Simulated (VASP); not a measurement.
**TaSiO4: single point with PBE**

The system is TaSiO4.

```
Ta Si O
1.0
     4.16644    0.00000    0.00000
     0.00000    4.16644    0.00000
     0.00000    0.00000    4.16644
Ta Si O
1 1 4
Cartesian
  0.0000 0.0000 0.0000
  2.0832 2.0832 2.0832
  0.9827 0.9827 0.9827
  3.1837 3.1837 0.9827
  3.1837 0.9827 3.1837
  0.9827 3.1837 3.1837
```

The cell was generated, and may not be a known phase.

* Program: VASP 6.6.1
* Task: single point
* Functional: PBE
* Potentials or basis: VASP PAW PBE potentials, release 64 (Ta_pv, Si, O)
* Cutoff: 600 eV
* k mesh: 4 × 4 × 4
* Occupations: gaussian, width 0.1 eV
* Spin: no spin polarisation

The pressure is 43.1 GPa and the largest force is 10.467 eV/Å. The band gap on the k mesh is zero (an odd number of electrons rules out a gap without spin polarisation).

Forces on the atoms (eV/Å):
```
Ta   0.000  0.000  0.000
Si   0.000  0.000  0.000
O    6.043  6.043  6.043
O   -6.043 -6.043  6.043
O   -6.043  6.043 -6.043
O    6.043 -6.043 -6.043
```

Levels at points of the mesh, in eV from the Fermi level:
| k point | band 15 | band 16 | band 17 | band 18 | band 19 | band 20 | band 21 | band 22 | band 23 | band 24 |
| --- | --- | --- | --- | --- | --- | --- | --- | --- | --- | --- |
| (0.00, 0.00, 0.00) | -4.92 | -4.92 | -4.57 | -4.57 | -4.57 | -0.37 | 2.34 | 2.34 | 2.34 | 2.94 |
| (0.50, 0.00, 0.00) | -6.00 | -5.20 | -5.20 | -4.25 | -4.25 | 0.25 | 1.00 | 1.83 | 1.83 | 4.18 |
| (0.50, 0.50, 0.00) | -5.69 | -5.69 | -5.06 | -5.06 | -4.27 | -0.16 | 2.18 | 3.81 | 3.81 | 4.00 |
| (0.50, 0.50, 0.50) | -6.07 | -6.07 | -4.22 | -4.22 | -4.22 | 1.04 | 3.50 | 3.50 | 3.99 | 3.99 |

It took 32 s on 1 thread of Intel(R) Xeon(R) Processor (Emerald Rapids) (shared host), peak memory 0.21 GiB.

Caveat: the k points lie up to 0.38 Å⁻¹ apart, too coarse for converged energies and pressures of a metal; spin-orbit coupling is left out, which moves the levels of the heavy elements; an odd number of electrons without spin polarisation forces a metal; a magnetic or distorted state may lie lower.
